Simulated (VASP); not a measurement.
Ti:

```
Ti
1.0
     2.95000    0.00000    0.00000
    -1.47500    2.55477    0.00000
     0.00000    0.00000    4.68000
Ti
2
Direct
  0.33333 0.66667 0.25000
  0.66667 0.33333 0.75000
```

| Quantity | Value |
| --- | --- |
| Program | VASP 6.6.1 |
| Task | relaxation of volume and atoms at fixed shape |
| Functional | PBEsol |
| Potentials or basis | VASP PAW PBE potentials, release 64 (Ti_sv) |
| Cutoff | 500 eV |
| k mesh | 9 × 9 × 5 |
| Occupations | fermi-dirac, width 0.1 eV |
| Spin | no spin polarisation |

At the start: pressure -5.9 GPa; volume 17.64 Å³/atom.

Q: Where does the relaxation end?

A: Over 3 steps the energy falls by 18.1 meV/atom and the volume is 16.70 Å³/atom (-5.3 %); space group P6_3/mmc (No. 194, to 0.1 Å) before and after.

The path:
```csv
step,energy change (eV),largest force (eV/Å),pressure (GPa),volume (Å³)
1,0.0000,0.0000,-5.89,35.27
2,-0.0156,0.0000,5.11,32.06
3,-0.0361,0.0000,-0.03,33.39
```

Final structure:
```
Ti
1.0
     2.89671    0.00000    0.00000
    -1.44835    2.50862    0.00000
     0.00000    0.00000    4.59546
Ti
2
Direct
  0.33333 0.66667 0.25000
  0.66667 0.33333 0.75000
```

Caveat: the PAW data sets were made with another functional, which shifts forces and pressure a little.

The PBEsol cell relaxation behind this (2 atoms in its input) took 57 s of wall time on one MPI rank of Intel Xeon 8481C. The command was `mpirun -np 1 vasp_std > vasp.out`. The host was shared, so the time is rough.
